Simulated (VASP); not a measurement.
# CdF2 in VASP: further runs

The runs below take CdF2 through single point, with PBE+D3(BJ).

All numbers are computed with VASP 6.6.1; they aren't measurements. Logs are shortened: lines on timing, memory, paths and dates and some standing lists are left out, and cuts for length are marked.

### Step 1. The cell of the first run

The cell holds a slab with vacuum, 3 atoms: a = 2.718 Å, b = 2.718 Å, c = 19.305 Å, α = 90.00°, β = 90.00°, γ = 120.00°.

### Step 2. Single point, PBE+D3(BJ)

Input file INCAR:

```
SYSTEM = CdF2
PREC = Accurate ; ENCUT = 520
EDIFF = 1E-6 ; ISMEAR = 0
SIGMA = 0.05 ; LREAL = .False.
LASPH = .True. ; NELM = 120
ALGO = Normal ; ISIF = 2
LWAVE = .False. ; LCHARG = .True.
LDIPOL = .True. ; IDIPOL = 3
DIPOL = 0.5 0.5 0.500 ; GGA = PE
IVDW = 12 ; LELF = .True.
LVHAR = .True. ; LVACPOTAV = .True.
NBANDS = 20 ; GGA_COMPAT = .False.
NELMDL = -8
```

Input file KPOINTS:

```
regular mesh
0
Gamma
  15 15 1
  0 0 0
```

Input file POSCAR:

```
CdF2
1.0
    2.7178022400      0.0000000000      0.0000000000
   -1.3589011200      2.3536857800      0.0000000000
    0.0000000000      0.0000000000     19.3051338431
Cd F
1 2
Direct
    0.0000000000      0.0000000000      0.5000000000
    0.3333333300      0.6666666700      0.5597026123
    0.6666666700      0.3333333300      0.4402973877
```

Potentials or basis: VASP PAW PBE potentials, release 64 (Cd, F).

On the command line:

```sh
> cat potpaw_PBE.64/Cd/POTCAR potpaw_PBE.64/F/POTCAR > POTCAR
> mpirun -np 1 vasp_std > vasp.out
```

OUTCAR:

```text
SYSTEM = CdF2
   PREC = Accurate
   ENCUT = 520
   EDIFF = 1E-6
   ISMEAR = 0
   LREAL = .False.
   LASPH = .True.
   NELM = 120
   ISIF = 2
   GGA = PE
   IVDW = 12
   NELMDL = -8
 IVDW          = 12

 ion  position               nearest neighbor table
   1  0.000  0.000  0.500-   2 1.95   3 1.95   2 1.95   3 1.95   3 1.95   2 1.95
   2  0.333  0.667  0.560-   1 1.95   1 1.95   1 1.95
   3  0.667  0.333  0.440-   1 1.95   1 1.95   1 1.95

  LATTYP: Found a hexagonal cell.
 ALAT       =     2.7178022400
 C/A-ratio  =     7.1032150754

  Lattice vectors:

 A1 = (   2.7178022400,   0.0000000000,   0.0000000000)
 A2 = (  -1.3589011200,   2.3536857800,   0.0000000000)
 A3 = (   0.0000000000,   0.0000000000,  19.3051338431)

Analysis of symmetry for initial positions (statically):
=====================================================================
 Subroutine PRICEL returns:
 Original cell was already a primitive cell.

 Routine SETGRP: Setting up the symmetry group for a
 hexagonal supercell.

 Subroutine GETGRP returns: Found 12 space group operations
 (whereof 12 operations were pure point group operations)
 out of a pool of 24 trial point group operations.

The static configuration has the point symmetry D_3d.

Analysis of symmetry for dynamics (positions and initial velocities):
=====================================================================
 Subroutine PRICEL returns:
 Original cell was already a primitive cell.

 Routine SETGRP: Setting up the symmetry group for a
 hexagonal supercell.

 Subroutine GETGRP returns: Found 12 space group operations
 (whereof 12 operations were pure point group operations)
 out of a pool of 24 trial point group operations.

The dynamic configuration has the point symmetry D_3d.

 Subroutine INISYM returns: Found 12 space group operations
 (whereof 12 operations are pure point group operations),
 and found     1 'primitive' translations

----------------------------------------------------------------------------------------

                                     Primitive cell

  volume of cell :     123.4921

  direct lattice vectors                    reciprocal lattice vectors
     2.717802240  0.000000000  0.000000000     0.367944358  0.212432774  0.000000000
    -1.358901120  2.353685780  0.000000000     0.000000000  0.424865549  0.000000000
     0.000000000  0.000000000 19.305133843     0.000000000  0.000000000  0.051799693

  length of vectors
     2.717802240  2.717802238 19.305133843     0.424865548  0.424865549  0.051799693

  position of ions in fractional coordinates (direct lattice)
     0.000000000  0.000000000  0.500000000
     0.333333330  0.666666670  0.559702612
     0.666666670  0.333333330  0.440297388

  ion indices of the primitive-cell ions
   primitive index   ion index
                 1           1
                 2           2
                 3           3

----------------------------------------------------------------------------------------

 KPOINTS: regular mesh

Automatic generation of k-mesh.
 Grid dimensions read from file:
 generate k-points for:   15   15    1

 Generating k-lattice:

  Cartesian coordinates                     Fractional coordinates (reciprocal lattice)
     0.024529624  0.014162185  0.000000000     0.066666667  0.000000000  0.000000000
     0.000000000  0.028324370  0.000000000     0.000000000  0.066666667  0.000000000
     0.000000000  0.000000000  0.051799693     0.000000000  0.000000000  1.000000000

  Length of vectors
     0.028324370  0.028324370  0.051799693

  Shift w.r.t. Gamma in fractional coordinates (k-lattice)
     0.000000000  0.000000000  0.000000000

 Subroutine IBZKPT returns following result:
 ===========================================

 Found     27 irreducible k-points:

 Following reciprocal coordinates:
            Coordinates               Weight
  0.000000  0.000000  0.000000      1.000000
  0.066667  0.000000  0.000000      6.000000
  0.133333  0.000000  0.000000      6.000000
  0.200000  0.000000  0.000000      6.000000
  0.266667  0.000000  0.000000      6.000000
  0.333333  0.000000  0.000000      6.000000
[... 16 lines left out ...]
  0.333333  0.200000  0.000000     12.000000
  0.400000  0.200000  0.000000      6.000000
 [... further k-points ...]
   k-points           NKPTS =     27   k-points in BZ     NKDIM =     27   number of bands    NBANDS=     20
   number of dos      NEDOS =    301   number of ions     NIONS =      3
   total plane-waves  NPLWV =  57600
   dimension x,y,z NGX =    20 NGY =   20 NGZ =  144
   dimension x,y,z NGXF=    40 NGYF=   40 NGZF=  288
   ions per type =               1   2
   NGX,Y,Z   is equivalent  to a cutoff of  12.23, 12.23, 12.40 a.u.
   NGXF,Y,Z  is equivalent  to a cutoff of  24.47, 24.47, 24.80 a.u.
 SYSTEM =  CdF2
   PREC   = accura    normal or accurate (medium, high low for compatibility)
   ISTART =      0    job   : 0-new  1-cont  2-samecut
   ICHARG =      2    charge: 1-file 2-atom 10-const
   ISPIN  =      1    spin polarized calculation?
   LNONCOLLINEAR =      F non collinear calculations
   LSORBIT =      F    spin-orbit coupling
   LASPH  =      T    aspherical Exc in radial PAW
   ENCUT  =  520.0 eV  38.22 Ry    6.18 a.u.   5.05  5.05 35.89*2*pi/ulx,y,z
   NELM   =    120;   NELMIN=  2; NELMDL= -8     # of ELM steps
   EDIFF  = 0.1E-05   stopping-criterion for ELM
   LREAL  =      F    real-space projection
   EDIFFG = 0.1E-04   stopping-criterion for IOM
   NSW    =      0    number of steps for IOM
   IBRION =     -1    ionic relax: 0-MD 1-quasi-New 2-CG
   NFREE  =      0    steps in history (QN), initial steepest desc. (CG)
   ISIF   =      2    stress and relaxation
   ISYM   =      2    0-nonsym 1-usesym 2-fastsym
   POTIM  = 0.5000    time-step for ionic-motion
   TEBEG  =    0.0;   TEEND  =   0.0 temperature during run
   PSTRESS=    0.0 pullay stress
   NELECT =      26.0000    total number of electrons
   NUPDOWN=      -1.0000    fix difference up-down
   EMIN   =  10.00;   EMAX   =-10.00  energy-range for DOS
   EFERMI =   0.00;   METHOD = LEGACY
   ISMEAR =     0;   SIGMA  =   0.05  broadening in eV -4-tet -1-fermi 0-gaus
   EFERMI_NEDOS =   21; number of points for ismear=-14 and -15
   IALGO  =     38    algorithm
   IMIX   =      4    mixing-type and parameters
     AMIX     =   0.40;   BMIX     =  1.00
     AMIX_MAG =   1.60;   BMIX_MAG =  1.00
  volume/ion in A,a.u.               =      41.16       277.79
  Fermi-wavevector in a.u.,A,eV,Ry     =   0.973912  1.840426 12.905179  0.948504
  Thomas-Fermi vector in A             =   2.104329
   LORBIT       =      0    0 simple, 1 ext, 2 COOP (PROOUT), +10 PAW based schemes
   GGA     = PE    functional components
   LHFCALC =     F    Hartree Fock is set to
   AEXX    =    0.0000 exact exchange contribution
   IVDW    =    12    specifies the selected vdW correction
   LEPSILON=     F    determine dielectric tensor
   LRPA    =     F    only Hartree local field effects (RPA)
 non-spin polarized calculation
 Gauss-broadening in eV      SIGMA  =   0.05
  energy-cutoff  :      520.00
  volume of cell :      123.49
 maximum number of plane-waves:      3357
   NGX = 11   NGY = 11   NGZ = 71

 number of electron      25.9999991 magnetization

 dipolmoment           0.000000      0.000000      0.000000 electrons x Angstroem

 Free energy of the ion-electron system (eV)
  ---------------------------------------------------
  ext. energy  EPLUGINS =         0.00000000
  ---------------------------------------------------
  free energy    TOTEN  =        -5.04831788 eV

  energy without entropy =       -5.04831788  energy(sigma->0) =       -5.04831788

 E-fermi :  -5.5900     XC(G=0):  -3.2888

 val. band max:       -5.8363401997   @ k =   0.4667   0.0000   0.0000
 cond. band min:      -1.4935672753   @ k =   0.0000   0.0000   0.0000
 fundamental gap:      4.3427729244
 Fermi energy:        -5.5899750759

 k-point     1 :       0.0000    0.0000    0.0000
  band No.  band energies     occupation
      1     -29.6748      2.00000
      2     -28.7690      2.00000
      3     -14.6962      2.00000
      4     -14.0412      2.00000
      5     -14.0412      2.00000
      6     -11.4423      2.00000
[... 12 lines left out ...]
     19       4.4355      0.00000
     20       5.0315      0.00000

 k-point     2 :       0.0667    0.0000    0.0000
  band No.  band energies     occupation
      1     -29.6336      2.00000
      2     -28.7730      2.00000
      3     -14.6073      2.00000
      4     -14.0751      2.00000
      5     -13.9798      2.00000
      6     -11.5456      2.00000
[... 12 lines left out ...]
     19       4.6139      0.00000
     20       5.1380      0.00000

 k-point     3 :       0.1333    0.0000    0.0000
  band No.  band energies     occupation
      1     -29.5166      2.00000
      2     -28.7837      2.00000
      3     -14.3972      2.00000
      4     -14.1025      2.00000
      5     -13.8125      2.00000
      6     -11.8669      2.00000
[... 12 lines left out ...]
     19       5.1433      0.00000
     20       5.4577      0.00000

 k-point     4 :       0.2000    0.0000    0.0000
  band No.  band energies     occupation
      1     -29.3443      2.00000
      2     -28.7962      2.00000
      3     -14.3745      2.00000
      4     -13.7901      2.00000
      5     -13.5984      2.00000
      6     -12.3791      2.00000
[... 12 lines left out ...]
     19       5.9637      0.00000
     20       6.0005      0.00000

 k-point     5 :       0.2667    0.0000    0.0000
  band No.  band energies     occupation
      1     -29.1561      2.00000
      2     -28.7960      2.00000
      3     -14.4569      2.00000
      4     -13.4444      2.00000
      5     -13.2458      2.00000
      6     -12.9403      2.00000
[... 12 lines left out ...]
     19       6.7379      0.00000
     20       7.0020      0.00000

 k-point     6 :       0.3333    0.0000    0.0000
  band No.  band energies     occupation
      1     -29.0216      2.00000
      2     -28.7444      2.00000
      3     -14.5834      2.00000
      4     -13.4199      2.00000
      5     -13.3506      2.00000
      6     -12.6441      2.00000
[... 12 lines left out ...]
     19       7.7062      0.00000
     20       8.1122      0.00000

 k-point     7 :       0.4000    0.0000    0.0000
  band No.  band energies     occupation
      1     -28.9800      2.00000
      2     -28.6363      2.00000
      3     -14.7799      2.00000
      4     -13.4796      2.00000
      5     -13.4681      2.00000
      6     -12.1143      2.00000
[... 12 lines left out ...]
     19       7.7955      0.00000
     20       8.8825      0.00000
[... 277 lines left out ...]
 k-point    20 :       0.4000    0.1333    0.0000
  band No.  band energies     occupation
      1     -28.9085      2.00000
      2     -28.5894      2.00000
      3     -14.6248      2.00000
      4     -13.6670      2.00000
      5     -13.3011      2.00000
      6     -11.9954      2.00000
[... 12 lines left out ...]
     19       9.2201      0.00000
     20       9.4309      0.00000

 k-point    21 :       0.2000    0.2000    0.0000
  band No.  band energies     occupation
      1     -28.9101      2.00000
      2     -28.8142      2.00000
      3     -14.1311      2.00000
      4     -13.7549      2.00000
      5     -13.0828      2.00000
      6     -12.7797      2.00000
[... 12 lines left out ...]
     19       7.9348      0.00000
     20       8.3776      0.00000

 k-point    22 :       0.2667    0.2000    0.0000
  band No.  band energies     occupation
      1     -28.8371      2.00000
      2     -28.7482      2.00000
      3     -14.1210      2.00000
      4     -13.8551      2.00000
      5     -12.9759      2.00000
      6     -12.7344      2.00000
[... 12 lines left out ...]
     19       8.1162      0.00000
     20       9.0181      0.00000

 k-point    23 :       0.3333    0.2000    0.0000
  band No.  band energies     occupation
      1     -28.8382      2.00000
      2     -28.6514      2.00000
      3     -14.2533      2.00000
      4     -13.7955      2.00000
      5     -13.1141      2.00000
      6     -12.3751      2.00000
[... 12 lines left out ...]
     19       9.0509      0.00000
     20       9.1563      0.00000

 k-point    24 :       0.4000    0.2000    0.0000
  band No.  band energies     occupation
      1     -28.8395      2.00000
      2     -28.6158      2.00000
      3     -14.3166      2.00000
      4     -13.7516      2.00000
      5     -13.1694      2.00000
      6     -12.2072      2.00000
[... 12 lines left out ...]
     19       9.3530      0.00000
     20       9.3548      0.00000

 [... further k-points ...]

------------------------ aborting loop because EDIFF is reached ----------------------------------------

 Edisp (eV)   -0.42293

 E8    (eV) :    -0.1681

  FORCE on cell =-STRESS in cart. coord.  units (eV):
  Direction    XX          YY          ZZ          XY          YZ          ZX
  --------------------------------------------------------------------------------------
  -------------------------------------------------------------------------------------
  Total      26.94327    26.94327    18.97173    -0.00000     0.00000    -0.00000
  in kB     349.56005   349.56005   246.13784    -0.00000     0.00000    -0.00000
  external pressure =      315.09 kB  Pullay stress =        0.00 kB

 VOLUME and BASIS-vectors are now :
 -----------------------------------------------------------------------------
  energy-cutoff  :      520.00
  volume of cell :      123.49
      direct lattice vectors                 reciprocal lattice vectors
     2.717802240  0.000000000  0.000000000     0.367944358  0.212432774  0.000000000
    -1.358901120  2.353685780  0.000000000     0.000000000  0.424865549  0.000000000
     0.000000000  0.000000000 19.305133843     0.000000000  0.000000000  0.051799693

 POSITION                                       TOTAL-FORCE (eV/Angst)
 -----------------------------------------------------------------------------------
      0.00000      0.00000      9.65257        -0.000000      0.000000      0.000000
     -0.00000      1.56912     10.80513        -0.000000      0.000000      8.275346
      1.35890      0.78456      8.50000         0.000000      0.000000     -8.275346
 -----------------------------------------------------------------------------------
    total drift:                                0.000000      0.000000      0.000000

  FREE ENERGIE OF THE ION-ELECTRON SYSTEM (eV)
  ---------------------------------------------------
  free  energy   TOTEN  =        -5.4712452119 eV

  energy  without entropy=       -5.4712452119  energy(sigma->0) =       -5.47124521

 vacuum level on the upper side and lower side of the slab         2.354         2.354
```

Wall time 1.7 min (1 thread of Intel Xeon (Emerald Rapids), shared host); peak memory 0.26 GiB.

Results:

```yaml
Free_energy: -5.4712 eV
Largest_force: 8.275 eV/Å
Band_gap_on_the_k_mesh: 4.34 eV (least direct gap 4.43 eV)
Dispersion_energy_per_atom: -0.141 eV
```

Forces on the atoms (eV/Å):
```
Cd   0.000  0.000  0.000
F    0.000  0.000  8.275
F    0.000  0.000 -8.275
```

### Step 3. Single point, PBE+D3(BJ)

This run uses another cell than the first one.

Input file INCAR:

```
SYSTEM = CdF2
  PREC = Accurate
  ENCUT = 520
  EDIFF = 1E-6
  ISMEAR = 0
  SIGMA = 0.05
  LREAL = .False.
  LASPH = .True.
  NELM = 120
  ALGO = Normal
  ISIF = 2
  LWAVE = .False.
  LCHARG = .False.
  LDIPOL = .True.
  IDIPOL = 3
  DIPOL = 0.5 0.5 0.500
  GGA = PE
  IVDW = 12
  NBANDS = 20
  GGA_COMPAT = .False.
  NELMDL = -8
```

Input file KPOINTS:

```
Automatic mesh
0
Gamma
  15 15 1
  0 0 0
```

Input file POSCAR:

```
CdF2
1.0
    3.5359775893      0.0000000000      0.0000000000
   -1.7679887947      3.0622464196      0.0000000000
    0.0000000000      0.0000000000     19.3051338431
Cd F
1 2
Direct
    0.0000000000      0.0000000000      0.4999994767
    0.3333333333      0.6666666667      0.5518854940
    0.6666666667      0.3333333333      0.4481150293
```

Potentials or basis: VASP PAW PBE potentials, release 64 (Cd, F).

On the command line:

```sh
> cat potpaw_PBE.64/Cd/POTCAR potpaw_PBE.64/F/POTCAR > POTCAR
> mpirun -np 1 vasp_std > vasp.out
```

OUTCAR:

```text
SYSTEM = CdF2
   PREC = Accurate
   ENCUT = 520
   EDIFF = 1E-6
   ISMEAR = 0
   LREAL = .False.
   LASPH = .True.
   NELM = 120
   ISIF = 2
   GGA = PE
   IVDW = 12
   NELMDL = -8
 IVDW          = 12

 ion  position               nearest neighbor table
   1  0.000  0.000  0.500-   3 2.27   3 2.27   3 2.27   2 2.27   2 2.27   2 2.27
   2  0.333  0.667  0.552-   1 2.27   1 2.27   1 2.27
   3  0.667  0.333  0.448-   1 2.27   1 2.27   1 2.27

  LATTYP: Found a hexagonal cell.
 ALAT       =     3.5359775893
 C/A-ratio  =     5.4596312775

  Lattice vectors:

 A1 = (   3.5359775893,   0.0000000000,   0.0000000000)
 A2 = (  -1.7679887947,   3.0622464196,   0.0000000000)
 A3 = (   0.0000000000,   0.0000000000,  19.3051338431)

Analysis of symmetry for initial positions (statically):
=====================================================================
 Subroutine PRICEL returns:
 Original cell was already a primitive cell.

 Routine SETGRP: Setting up the symmetry group for a
 hexagonal supercell.

 Subroutine GETGRP returns: Found 12 space group operations
 (whereof 12 operations were pure point group operations)
[... 175 lines left out ...]
 fundamental gap:      3.8540683329
 Fermi energy:        -7.1604407300

 k-point     1 :       0.0000    0.0000    0.0000
  band No.  band energies     occupation
      1     -27.6224      2.00000
      2     -27.1632      2.00000
      3     -12.8708      2.00000
      4     -12.8708      2.00000
      5     -12.4552      2.00000
      6     -11.8796      2.00000
[... 541 lines left out ...]
     19       5.5603      0.00000
     20       5.6721      0.00000

 [... further k-points ...]

------------------------ aborting loop because EDIFF is reached ----------------------------------------

 vacuum level on the upper side and lower side of the slab       (xc-potential included)        -0.006        -0.006

 Edisp (eV)   -0.24883

 E8    (eV) :    -0.0996

  FORCE on cell =-STRESS in cart. coord.  units (eV):
  Direction    XX          YY          ZZ          XY          YZ          ZX
  --------------------------------------------------------------------------------------
  -------------------------------------------------------------------------------------
  Total       0.26487     0.26487     0.07112    -0.00000    -0.00000     0.00000
  in kB       2.03010     2.03010     0.54511    -0.00000    -0.00000     0.00000
  external pressure =        1.54 kB  Pullay stress =        0.00 kB

 VOLUME and BASIS-vectors are now :
 -----------------------------------------------------------------------------
  energy-cutoff  :      520.00
  volume of cell :      209.04
      direct lattice vectors                 reciprocal lattice vectors
     3.535977589  0.000000000  0.000000000     0.282807222  0.163278826  0.000000000
    -1.767988795  3.062246420  0.000000000     0.000000000  0.326557652  0.000000000
     0.000000000  0.000000000 19.305133843     0.000000000  0.000000000  0.051799693

 POSITION                                       TOTAL-FORCE (eV/Angst)
 -----------------------------------------------------------------------------------
      0.00000      0.00000      9.65256         0.000000      0.000000      0.000000
     -0.00000      2.04150     10.65422        -0.000000      0.000000      0.079421
      1.76799      1.02075      8.65092         0.000000     -0.000000     -0.079421
 -----------------------------------------------------------------------------------
    total drift:                               -0.000000      0.000000     -0.013969

  FREE ENERGIE OF THE ION-ELECTRON SYSTEM (eV)
  ---------------------------------------------------
  free  energy   TOTEN  =       -10.9215957395 eV

  energy  without entropy=      -10.9215957395  energy(sigma->0) =      -10.92159574

 vacuum level on the upper side and lower side of the slab         1.380         1.380
```

stdout:

```text
POSCAR found type information on POSCAR CdF
 POSCAR found :  2 types and       3 ions
 scaLAPACK will be used
 LDA part: xc-table for (Slater+PW92), standard interpolation
 POSCAR, INCAR and KPOINTS ok, starting setup
 FFT: planning ... GRIDC
 FFT: planning ... GRID_SOFT
 FFT: planning ... GRID
 WAVECAR not read
 entering main loop
```

It took 2.9 min on 1 thread of Intel Xeon (Emerald Rapids), shared host; peak memory 0.38 GiB.

What came out:

| Quantity | Value |
| --- | --- |
| Free energy | -10.9216 eV |
| Largest force | 0.079 eV/Å |
| Band gap on the k mesh | 3.85 eV |
| Dispersion energy per atom | -0.083 eV |

Forces in eV/Å, atoms in the order of the input:
```
Cd   0.000  0.000  0.000
F    0.000  0.000  0.079
F    0.000  0.000 -0.079
```
